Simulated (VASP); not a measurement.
A run of VASP 6.6.1 is set up as follows.

File INCAR:

```
PREC = Accurate
ENCUT = 600
EDIFF = 1E-6
ISMEAR = 0
SIGMA = 0.05
LREAL = False
LASPH = True
NELM = 120
ALGO = Normal
ISIF = 2
LWAVE = False
LCHARG = True
GGA = PE
LELF = True
LVHAR = True
NBANDS = 11
GGA_COMPAT = False
```

The input KPOINTS:

```
regular mesh
0
Gamma
  22 22 22
```

POSCAR

```
Ni
1.0
    0.0000000000      1.7532767339      1.7532767339
    1.7532767339      0.0000000000      1.7532767339
    1.7532767339      1.7532767339      0.0000000000
Ni
1
Direct
    0.0000000000      0.0000000000      0.0000000000
```

Potentials or basis: VASP PAW PBE potentials, release 64 (Ni).

Run with:

```console
$ cat potpaw_PBE.64/Ni/POTCAR > POTCAR
$ mpirun -np 1 vasp_std > vasp.out
```

Question: Predict the band gap on the k mesh.

Answer: Zero (bands 5 and 6 overlap by 0.98 eV).

Question: Estimate the pressure.

Answer: 0.7 GPa.

Caveat: the run has no spin polarisation. Spin polarisation is off, so any magnetic state and its effect on volume and gap are missing.

Timing: the PBE single point behind this took 32 s on one MPI rank of Intel Xeon 8481C. The host was shared, so the time is rough.
